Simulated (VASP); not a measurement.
PdSeO: single point with PBEsol

System: PdSeO, a slab with vacuum.

```xyz
3
Lattice="3.3657 0.0000 0.0000 -1.6829 2.9148 0.0000 0.0000 0.0000 29.3527" Properties=species:S:1:pos:R:3 pbc="T T T"
Pd    0.0000    0.0000    9.1453
O     0.0000    1.9432   10.0736
Se    1.6829    0.9716    7.7811
```

```
Program             : VASP 6.6.1
Task                : single point
Functional          : PBEsol
Potentials or basis : VASP PAW PBE potentials, release 64 (Pd, O, Se)
Cutoff              : 520 eV
k mesh              : 12 × 12 × 1
Occupations         : fermi-dirac, width 0.02 eV
Spin                : no spin polarisation
```

```
Largest force          : 0.032 eV/Å
Band gap on the k mesh : 0.37 eV (least direct gap 1.00 eV)
```

Forces in eV/Å, atoms in the order of the input:
```
Pd   0.000  0.000  0.032
O    0.000  0.000 -0.004
Se   0.000  0.000 -0.028
```

Levels at points of the mesh, in eV from the valence-band top:
| k point | band 9 | band 10 | band 11 | band 12 | band 13 | band 14 |
| --- | --- | --- | --- | --- | --- | --- |
| (0.00, 0.00, 0.00) | -0.41 | -0.41 | -0.36 | 2.76 | 2.76 | 4.43 |
| (0.50, 0.00, 0.00) | -1.85 | -1.79 | -0.90 | 1.69 | 2.27 | 6.06 |

It took 99 s on 1 thread of AMD EPYC 9R45 96-Core Processor (Zen 5) (shared host), peak memory 0.45 GiB.

Caveat: the PAW data sets were made with another functional, which shifts forces and pressure a little.
